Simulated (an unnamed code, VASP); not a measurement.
# TiCo2 in VASP and in the unnamed code

```
CELL_PARAMETERS angstrom
0.00000 3.35200 3.35200
3.35200 0.00000 3.35200
3.35200 3.35200 0.00000
ATOMIC_POSITIONS crystal
Ti 0.50000 0.50000 0.50000
Ti 0.75000 0.75000 0.75000
Co 0.12500 0.12500 0.12500
Co 0.62500 0.12500 0.12500
Co 0.12500 0.12500 0.62500
Co 0.12500 0.62500 0.12500
```

Alike in both runs: task relaxation of cell and atoms; functional LDA; k mesh 6 × 6 × 6; occupations gaussian, width 0.1 eV; collinear spin.

```csv
,VASP,unnamed code
version,VASP 6.6.1,unnamed code
potentials or method,"VASP PAW LDA potentials, release 64 (Ti_sv, Co)","scalar-relativistic, plane waves, PAW"
plane-wave cutoff (eV),600,420
valence electrons in the cell,60,92
```

The unnamed code gave:

```
gap on the k mesh at the Fermi level, each at its own relaxed structure (eV)  : none
net moment per atom (μB)                                                      : 0.00
relaxed volume (Å³/atom)                                                      : 11.38
relaxed length of the cell vector where the two differ most in proportion (Å) : 4.588
```

**Question.** Estimate VASP's values.

**Answer.** gap on the k mesh at the Fermi level, each at its own relaxed structure (eV): none; net moment per atom (μB): 0.00; relaxed volume (Å³/atom): 11.36; relaxed length of the cell vector where the two differ most in proportion (Å): 4.585.

LDA's correlation is that of Perdew and Zunger in VASP and of Perdew and Wang (1992) in the unnamed code. A gap of «none» marks a metal or a gap that the smearing closes. VASP's potentials hold 60 valence electrons a cell and the unnamed code's 92, so a difference there can come from the potentials and not from the codes. The unnamed code's warnings: seeded moment not kept.

How long it took:

- unnamed code: 50 s of wall time on 4 threads of an Intel Xeon at 2.5 GHz (Skylake/Cascade Lake), started by `dft run input.yaml --threads 4 --pin off --max-ram 12288MiB --backend cpu --events-out ev --progress --plain --runs-dir out`.

Each run was timed once on a shared host, so it is rough. The unnamed code's time covers its whole relaxation, of 5 steps. The unnamed code was a development build. These times show the scale of the cost.
